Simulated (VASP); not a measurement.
# Te (P3_121) in VASP: a series of runs

Te is run at these levels: PBEsol; tasks: single point.

All numbers are computed with VASP 6.6.1; they aren't measurements. Logs are shortened: lines on timing, memory, paths and dates and some standing lists are left out, and cuts for length are marked.

### 1 The cell of the first run

Symmetry: P3_121, No. 152, trigonal system. Conventional cell: a = 4.186 Å, b = 4.186 Å, c = 5.956 Å, α = 90.00°, β = 90.00°, γ = 120.00°. Within 3.8 Å of Te (site symmetry 2) lie 6 Te at 2.92 to 3.25 Å.

### 2 Single point, PBEsol (30.12 Å³/atom)

Contents of INCAR:

```
ALGO = Normal
EDIFF = 1E-7
ENCUT = 520
GGA = PS
ISIF = 2
ISMEAR = 0
LASPH = True
LCHARG = False
LREAL = False
LWAVE = False
NBANDS = 16
NELM = 80
PREC = Accurate
SIGMA = 0.1
```

Contents of KPOINTS:

```
k-points
0
Gamma
  12 12 8
```

Contents of POSCAR:

```
Te
1.0
    4.1855159022      0.0000000000      0.0000000000
   -2.0927579511      3.6247630992      0.0000000000
    0.0000000000      0.0000000000      5.9555568784
Te
3
Direct
    0.2946361553      0.0000000000      0.3333333333
    0.0000000000      0.2946361553      0.6666666667
    0.7053638447      0.7053638447      0.0000000000
```

Potentials or basis: VASP PAW PBE potentials, release 64 (Te).

On the command line:

```
$ cat potpaw_PBE.64/Te/POTCAR > POTCAR
$ mpirun -np 1 vasp_std > vasp.out
```

OUTCAR:

```text
EDIFF = 1E-7
   ENCUT = 520
   GGA = PS
   ISIF = 2
   ISMEAR = 0
   LASPH = True
   LREAL = False
   NELM = 80
   PREC = Accurate

 ion  position               nearest neighbor table
   1  0.295  0.000  0.333-   3 2.92   2 2.92   3 3.25   3 3.25   2 3.25   2 3.25
   2  0.000  0.295  0.667-   3 2.92   1 2.92   3 3.25   3 3.25   1 3.25   1 3.25
   3  0.705  0.705  0.000-   2 2.92   1 2.92   1 3.25   2 3.25   2 3.25   1 3.25

  LATTYP: Found a hexagonal cell.
 ALAT       =     4.1855159022
 C/A-ratio  =     1.4228967271

  Lattice vectors:

 A1 = (   4.1855159022,   0.0000000000,   0.0000000000)
 A2 = (  -2.0927579511,   3.6247630992,   0.0000000000)
 A3 = (   0.0000000000,   0.0000000000,   5.9555568784)

Analysis of symmetry for initial positions (statically):
=====================================================================
 Subroutine PRICEL returns:
 Original cell was already a primitive cell.

 Routine SETGRP: Setting up the symmetry group for a
 hexagonal supercell.

 Subroutine GETGRP returns: Found  6 space group operations
 (whereof  2 operations were pure point group operations)
 out of a pool of 24 trial point group operations.

The static configuration has the point symmetry C_2 .
 The point group associated with its full space group is D_3 .

Analysis of symmetry for dynamics (positions and initial velocities):
=====================================================================
 Subroutine PRICEL returns:
 Original cell was already a primitive cell.

 Routine SETGRP: Setting up the symmetry group for a
 hexagonal supercell.

 Subroutine GETGRP returns: Found  6 space group operations
 (whereof  2 operations were pure point group operations)
 out of a pool of 24 trial point group operations.

The dynamic configuration has the point symmetry C_2 .
 The point group associated with its full space group is D_3 .

 Subroutine INISYM returns: Found  6 space group operations
 (whereof  2 operations are pure point group operations),
 and found     1 'primitive' translations

----------------------------------------------------------------------------------------

                                     Primitive cell

  volume of cell :      90.3548

[... 86 lines left out ...]
   LSORBIT =      F    spin-orbit coupling
   LASPH  =      T    aspherical Exc in radial PAW
   ENCUT  =  520.0 eV  38.22 Ry    6.18 a.u.   7.78  7.78 11.07*2*pi/ulx,y,z
   NELM   =     80;   NELMIN=  2; NELMDL= -5     # of ELM steps
   EDIFF  = 0.1E-06   stopping-criterion for ELM
   LREAL  =      F    real-space projection
   EDIFFG = 0.1E-05   stopping-criterion for IOM
   NSW    =      0    number of steps for IOM
   IBRION =     -1    ionic relax: 0-MD 1-quasi-New 2-CG
   NFREE  =      0    steps in history (QN), initial steepest desc. (CG)
   ISIF   =      2    stress and relaxation
   ISYM   =      2    0-nonsym 1-usesym 2-fastsym
   POTIM  = 0.5000    time-step for ionic-motion
   TEBEG  =    0.0;   TEEND  =   0.0 temperature during run
   PSTRESS=    0.0 pullay stress
   NELECT =      18.0000    total number of electrons
   NUPDOWN=      -1.0000    fix difference up-down
   EMIN   =  10.00;   EMAX   =-10.00  energy-range for DOS
   EFERMI =   0.00;   METHOD = LEGACY
   ISMEAR =     0;   SIGMA  =   0.10  broadening in eV -4-tet -1-fermi 0-gaus
   EFERMI_NEDOS =   21; number of points for ismear=-14 and -15
   IALGO  =     38    algorithm
   IMIX   =      4    mixing-type and parameters
     AMIX     =   0.40;   BMIX     =  1.00
     AMIX_MAG =   1.60;   BMIX_MAG =  1.00
  volume/ion in A,a.u.               =      30.12       203.25
  Fermi-wavevector in a.u.,A,eV,Ry     =   0.956126  1.806817 12.438144  0.914178
  Thomas-Fermi vector in A             =   2.085026
   LORBIT       =      0    0 simple, 1 ext, 2 COOP (PROOUT), +10 PAW based schemes
   GGA     = PS    functional components
   LHFCALC =     F    Hartree Fock is set to
   AEXX    =    0.0000 exact exchange contribution
   IVDW    =     0    specifies the selected vdW correction
   LEPSILON=     F    determine dielectric tensor
   LRPA    =     F    only Hartree local field effects (RPA)
 non-spin polarized calculation
 Gauss-broadening in eV      SIGMA  =   0.10
  energy-cutoff  :      520.00
  volume of cell :       90.35
 maximum number of plane-waves:      2457
   NGX = 15   NGY = 15   NGZ = 23

 number of electron      17.9999999 magnetization

 Free energy of the ion-electron system (eV)
  ---------------------------------------------------
  ext. energy  EPLUGINS =         0.00000000
  ---------------------------------------------------
  free energy    TOTEN  =       -10.53985016 eV

  energy without entropy =      -10.53944840  energy(sigma->0) =      -10.53964928

 E-fermi :   7.3835     XC(G=0):  -9.7863

 val. band max:        7.3101253051   @ k =   0.3333   0.3333   0.5000
 cond. band min:       7.3988159164   @ k =   0.3333   0.3333   0.5000
 fundamental gap:      0.0886906113
 Fermi energy:         7.3835287966

 k-point     1 :       0.0000    0.0000    0.0000
  band No.  band energies     occupation
      1      -6.9353      2.00000
      2      -3.3747      2.00000
      3      -3.3747      2.00000
      4       4.5469      2.00000
      5       4.9206      2.00000
      6       4.9206      2.00000
[... 433 lines left out ...]
      3      -2.5514      2.00000
      4       2.9613      2.00000
      5       3.3738      2.00000
      6       4.1337      2.00000
[... 8 lines left out ...]
     15      13.4639      0.00000
     16      14.0395      0.00000

 [... further k-points ...]

------------------------ aborting loop because EDIFF is reached ----------------------------------------

  FORCE on cell =-STRESS in cart. coord.  units (eV):
  Direction    XX          YY          ZZ          XY          YZ          ZX
  --------------------------------------------------------------------------------------
  -------------------------------------------------------------------------------------
  Total        1.4604973      1.4604973      1.5015415      0.0000000      0.0000000     -0.0000000
  in kB       25.8976494     25.8976494     26.6254478      0.0000000      0.0000000     -0.0000000
  external PRESSURE =      26.1402489 kB  Pullay stress =       0.0000000 kB

 VOLUME and BASIS-vectors are now :
 -----------------------------------------------------------------------------
  energy-cutoff  :      520.00
  volume of cell :       90.35
      direct lattice vectors                 reciprocal lattice vectors
     4.185515902  0.000000000  0.000000000     0.238919173  0.137940049  0.000000000
    -2.092757951  3.624763099  0.000000000     0.000000000  0.275880098  0.000000000
     0.000000000  0.000000000  5.955556878     0.000000000  0.000000000  0.167910410

 POSITION                                       TOTAL-FORCE (eV/Angst)
 -----------------------------------------------------------------------------------
      1.23320      0.00000      1.98519         0.016595     -0.000000      0.000000
     -0.61660      1.06799      3.97037        -0.008298      0.014372     -0.000000
      1.47616      2.55678      0.00000        -0.008298     -0.014372      0.000000
 -----------------------------------------------------------------------------------
    total drift:                                0.000000     -0.000000     -0.000000

  FREE ENERGIE OF THE ION-ELECTRON SYSTEM (eV)
  ---------------------------------------------------
  free  energy   TOTEN  =       -10.5398501610 eV

  energy  without entropy=      -10.5394483990  energy(sigma->0) =      -10.53964928
```

Wall time 61 s (1 thread of Intel Xeon 6975P-C (Granite Rapids), shared host); peak memory 0.3 GiB.

Results:

```
Free energy            : -10.5399 eV
Pressure               : 2.6 GPa
Largest force          : 0.017 eV/Å
Band gap on the k mesh : zero (filled and empty bands touch)
```

Forces in eV/Å, atoms in the order of the input:
```
Te   0.017  0.000  0.000
Te  -0.008  0.014  0.000
Te  -0.008 -0.014  0.000
```

Caveat: the PAW data sets were made with another functional, which shifts forces and pressure a little; spin-orbit coupling is left out, which moves the levels of the heavy elements.

### 3 Single point, PBEsol (31.08 Å³/atom)

This run uses another cell than the first one, of 31.08 Å³/atom.

Contents of INCAR:

```
SYSTEM = Te
ALGO = Normal ; EDIFF = 1E-6
ENCUT = 520 ; GGA = PS
ISIF = 2 ; ISMEAR = 0
LASPH = .True. ; LCHARG = .False.
LREAL = .False. ; LWAVE = .False.
NBANDS = 16 ; NELM = 100
PREC = Accurate ; SIGMA = 0.1
```

Contents of KPOINTS:

```
k-points
0
Gamma
  12 12 8
  0 0 0
```

Contents of POSCAR:

```
Te
1.0
    4.2515942340      0.0000000000      0.0000000000
   -2.1257971170      3.6819886132      0.0000000000
    0.0000000000      0.0000000000      5.9560814920
Te
3
Direct
    0.2894118929      0.0000000000      0.3333333333
    0.0000000000      0.2894118929      0.6666666667
    0.7105881071      0.7105881071      0.0000000000
```

Potentials or basis: VASP PAW PBE potentials, release 64 (Te).

On the command line:

```
$ cat potpaw_PBE.64/Te/POTCAR > POTCAR
$ mpirun -np 1 vasp_std > vasp.out
```

Run time: 55 s. Hardware: 1 thread of Intel Xeon 6975P-C (Granite Rapids), shared host; peak memory 0.31 GiB.

Results (log left out):

```yaml
Free_energy: -10.5721 eV
Pressure: 1.2 GPa
Largest_force: 0.017 eV/Å
Band_gap_on_the_k_mesh: zero (filled and empty bands touch)
```

Forces in eV/Å, atoms in the order of the input:
```
Te   0.017  0.000  0.000
Te  -0.009  0.015  0.000
Te  -0.009 -0.015  0.000
```

Levels at points of the mesh, in eV from the Fermi level:
```
           k point  band 5  band 6  band 7  band 8  band 9  band 10  band 11  band 12  band 13  band 14
(0.00, 0.00, 0.00)   -2.57   -2.57   -1.85   -1.85   -1.26     1.01     1.01     1.74     4.71     4.71
(0.50, 0.00, 0.00)   -4.84   -4.28   -4.05   -0.82   -0.71     0.45     0.48     2.19     3.83     7.87
(0.00, 0.00, 0.50)   -2.70   -2.70   -1.26   -0.81   -0.81     0.16     0.28     0.28     3.46     4.96
(0.50, 0.00, 0.50)   -3.77   -3.73   -2.93   -2.69   -0.41     0.19     2.06     2.70     4.05     4.46
```

Caveat: the PAW data sets were made with another functional, which shifts forces and pressure a little; spin-orbit coupling is left out, which moves the levels of the heavy elements.

### 4 Single point, PBEsol

This run uses another cell than the first one, of 32.04 Å³/atom.

Contents of INCAR:

```
ALGO     = Normal         # electronic algorithm
EDIFF    = 1E-6           # SCF threshold, eV
ENCUT    = 520            # plane-wave cutoff, eV
GGA      = PS             # functional
ISIF     = 2              # what is computed and relaxed
ISMEAR   = 0              # smearing method
LASPH    = True           # aspherical terms in the spheres
LCHARG   = True           # write CHGCAR
LELF     = True           # ELF
LREAL    = False          # projectors in reciprocal space
LVHAR    = True         
LWAVE    = False          # write WAVECAR
NBANDS   = 16             # bands
NELM     = 60             # most SCF steps
PREC     = Accurate       # precision mode
SIGMA    = 0.1            # smearing width, eV
```

Contents of KPOINTS:

```
k-points
0
Gamma
  12 12 8
```

Contents of POSCAR:

```
Te
1.0
    4.3186178114      0.0000000000      0.0000000000
   -2.1593089057      3.7400327339      0.0000000000
    0.0000000000      0.0000000000      5.9511784425
Te
3
Direct
    0.2841784077      0.0000000000      0.3333333333
    0.0000000000      0.2841784077      0.6666666667
    0.7158215923      0.7158215923      0.0000000000
```

On the command line:

```
$ cat potpaw_PBE.64/Te/POTCAR > POTCAR
$ mpirun -np 1 vasp_std > vasp.out
```

It took 66 s on 1 thread of Intel Xeon 6975P-C (Granite Rapids), shared host; peak memory 0.31 GiB.

The run converged. Its results:

| Property | Result |
| --- | --- |
| Free energy | -10.5815 eV |
| Pressure | 0.1 GPa |
| Largest force | 0.015 eV/Å |
| Band gap on the k mesh | zero (filled and empty bands touch) |

Forces on the atoms (eV/Å):
```
Te   0.015  0.000  0.000
Te  -0.008  0.013  0.000
Te  -0.008 -0.013  0.000
```

Stress tensor (GPa, compression positive):
```
0.04 0.00 0.00
0.00 0.04 0.00
0.00 0.00 0.14
```

Levels at points of the mesh, in eV from the Fermi level:
```csv
k point,band 6,band 7,band 8,band 9,band 10,band 11,band 12,band 13
"(0.00, 0.00, 0.00)",-2.65,-1.83,-1.83,-1.18,0.95,0.95,1.63,4.75
"(0.50, 0.00, 0.00)",-4.07,-3.94,-0.90,-0.77,0.52,0.53,2.36,3.75
"(0.00, 0.00, 0.50)",-2.71,-1.32,-0.91,-0.91,0.20,0.26,0.26,3.59
"(0.50, 0.00, 0.50)",-3.72,-2.82,-2.55,-0.36,0.33,1.98,2.61,4.16
```

Caveat: the PAW data sets were made with another functional, which shifts forces and pressure a little; spin-orbit coupling is left out, which moves the levels of the heavy elements.

### 5 Single point, PBEsol

This run uses another cell than the first one, of 32.04 Å³/atom.

Contents of INCAR:

```
SYSTEM = Te
PREC = Accurate ; ENCUT = 520
EDIFF = 1E-6 ; ISMEAR = 0
SIGMA = 0.1 ; LREAL = .False.
LASPH = .True. ; NELM = 80
ALGO = Normal ; ISIF = 2
LWAVE = .False. ; LCHARG = .True.
GGA = PS ; LELF = .True.
LVHAR = .True. ; NBANDS = 16
```

Contents of KPOINTS:

```
regular mesh
0
Gamma
  12 12 8
  0 0 0
```

POSCAR is that of step 4.

Potentials or basis: VASP PAW PBE potentials, release 64 (Te).

On the command line:

```
$ cat potpaw_PBE.64/Te/POTCAR > POTCAR
$ mpirun -np 1 vasp_std > vasp.out
```

OUTCAR:

```text
SYSTEM = Te
   PREC = Accurate
   ENCUT = 520
   EDIFF = 1E-6
   ISMEAR = 0
   LREAL = .False.
   LASPH = .True.
   NELM = 80
   ISIF = 2
   GGA = PS

 ion  position               nearest neighbor table
   1  0.284  0.000  0.333-   3 2.91   2 2.91   3 3.35   3 3.35   2 3.35   2 3.35
   2  0.000  0.284  0.667-   3 2.91   1 2.91   3 3.35   3 3.35   1 3.35   1 3.35
   3  0.716  0.716  0.000-   2 2.91   1 2.91   1 3.35   2 3.35   2 3.35   1 3.35

  LATTYP: Found a hexagonal cell.
 ALAT       =     4.3186178114
 C/A-ratio  =     1.3780285041

  Lattice vectors:

 A1 = (   4.3186178114,   0.0000000000,   0.0000000000)
 A2 = (  -2.1593089057,   3.7400327339,   0.0000000000)
 A3 = (   0.0000000000,   0.0000000000,   5.9511784425)

Analysis of symmetry for initial positions (statically):
=====================================================================
 Subroutine PRICEL returns:
 Original cell was already a primitive cell.

 Routine SETGRP: Setting up the symmetry group for a
 hexagonal supercell.

 Subroutine GETGRP returns: Found  6 space group operations
 (whereof  2 operations were pure point group operations)
 out of a pool of 24 trial point group operations.

[... 169 lines left out ...]
 cond. band min:       6.8153034551   @ k =   0.0000   0.0000   0.5000
 fundamental gap:      0.2332416995
 Fermi energy:         6.6118081216

 k-point     1 :       0.0000    0.0000    0.0000
  band No.  band energies     occupation
      1      -7.3583      2.00000
      2      -3.9612      2.00000
      3      -3.9612      2.00000
      4       3.6093      2.00000
      5       3.9624      2.00000
      6       3.9624      2.00000
[... 433 lines left out ...]
      3      -3.2436      2.00000
      4       2.3172      2.00000
      5       2.7106      2.00000
      6       3.4009      2.00000
[... 8 lines left out ...]
     15      12.7219      0.00000
     16      13.2365      0.00000

 [... further k-points ...]

------------------------ aborting loop because EDIFF is reached ----------------------------------------

  FORCE on cell =-STRESS in cart. coord.  units (eV):
  Direction    XX          YY          ZZ          XY          YZ          ZX
  --------------------------------------------------------------------------------------
  -------------------------------------------------------------------------------------
  Total        0.0221627      0.0221627      0.0813424      0.0000000      0.0000000      0.0000000
  in kB        0.3694104      0.3694104      1.3558277      0.0000000      0.0000000      0.0000000
  external PRESSURE =       0.6982162 kB  Pullay stress =       0.0000000 kB

 VOLUME and BASIS-vectors are now :
 -----------------------------------------------------------------------------
  energy-cutoff  :      520.00
  volume of cell :       96.12
      direct lattice vectors                 reciprocal lattice vectors
     4.318617811  0.000000000  0.000000000     0.231555568  0.133688669  0.000000000
    -2.159308906  3.740032734  0.000000000     0.000000000  0.267377339  0.000000000
     0.000000000  0.000000000  5.951178442     0.000000000  0.000000000  0.168033946

 POSITION                                       TOTAL-FORCE (eV/Angst)
 -----------------------------------------------------------------------------------
      1.22726      0.00000      1.98373         0.015370      0.000000     -0.000000
     -0.61363      1.06284      3.96745        -0.007685      0.013311     -0.000000
      1.54568      2.67720      0.00000        -0.007685     -0.013311      0.000000
 -----------------------------------------------------------------------------------
    total drift:                                0.000000     -0.000000      0.000000

  FREE ENERGIE OF THE ION-ELECTRON SYSTEM (eV)
  ---------------------------------------------------
  free  energy   TOTEN  =       -10.5814575503 eV

  energy  without entropy=      -10.5811838903  energy(sigma->0) =      -10.58132072
```

OSZICAR:

```text
N       E                     dE             d eps       ncg     rms          rms(c)
DAV:   1     0.708433008014E+02    0.70843E+02   -0.65628E+03  4192   0.906E+02
DAV:   2    -0.610693321243E+01   -0.76950E+02   -0.72904E+02  5688   0.135E+02
DAV:   3    -0.105298243179E+02   -0.44229E+01   -0.43911E+01  5120   0.364E+01
DAV:   4    -0.106033959277E+02   -0.73572E-01   -0.73558E-01  6216   0.544E+00
DAV:   5    -0.106046591780E+02   -0.12633E-02   -0.12632E-02  5424   0.626E-01    0.136E+01
DAV:   6    -0.105876050926E+02    0.17054E-01   -0.11480E-02  5520   0.622E-01    0.846E+00
DAV:   7    -0.105818360912E+02    0.57690E-02   -0.24334E-02  5128   0.886E-01    0.243E-01
DAV:   8    -0.105814446589E+02    0.39143E-03   -0.40832E-03  4920   0.350E-01    0.117E-01
DAV:   9    -0.105814578879E+02   -0.13229E-04   -0.11129E-04  6128   0.683E-02    0.792E-02
DAV:  10    -0.105814589341E+02   -0.10461E-05   -0.11047E-05  5544   0.205E-02    0.888E-03
DAV:  11    -0.105814574466E+02    0.14875E-05   -0.35561E-06  5456   0.109E-02    0.339E-03
DAV:  12    -0.105814575503E+02   -0.10378E-06   -0.29040E-07  3104   0.323E-03
   1 F= -.10581458E+02 E0= -.10581321E+02  d E =-.273660E-03
```

Wall time 67 s (1 thread of Intel Xeon 6975P-C (Granite Rapids), shared host); peak memory 0.31 GiB.

Results:

```
Free energy            : -10.5815 eV
Pressure               : 0.1 GPa
Largest force          : 0.015 eV/Å
Band gap on the k mesh : zero (filled and empty bands touch)
```

Forces in eV/Å, atoms in the order of the input:
```
Te   0.015  0.000  0.000
Te  -0.008  0.013  0.000
Te  -0.008 -0.013  0.000
```

Caveat: the PAW data sets were made with another functional, which shifts forces and pressure a little; spin-orbit coupling is left out, which moves the levels of the heavy elements.

### 6 Summary

```tsv
cell	gap on the mesh (eV)	pressure (GPa)	largest force (eV/Å)
a = 4.186, b = 4.186, c = 5.956 Å, angles 90.0, 90.0, 120.0°, 3 atoms, atomic positions A	none	2.6	0.02
a = 4.252, b = 4.252, c = 5.956 Å, angles 90.0, 90.0, 120.0°, 3 atoms, atomic positions B	none	1.2	0.02
a = 4.319, b = 4.319, c = 5.951 Å, angles 90.0, 90.0, 120.0°, 3 atoms, atomic positions C	none	0.1	0.02
```

Alike in all rows: task single point; level PBEsol; potentials or basis VASP PAW PBE potentials, release 64 (Te); no spin polarisation; k mesh 12 × 12 × 8; cutoff (eV) 520; smearing gaussian 0.1 eV.

Caveats: the PAW data sets were made with another functional, which shifts forces and pressure a little; spin-orbit coupling is left out, which moves the levels of the heavy elements.

Total energies depend on the potentials used, so only differences within one code and one set of settings carry meaning.

The gap in the log of VASP goes by the Fermi energy; the results here count the filled bands.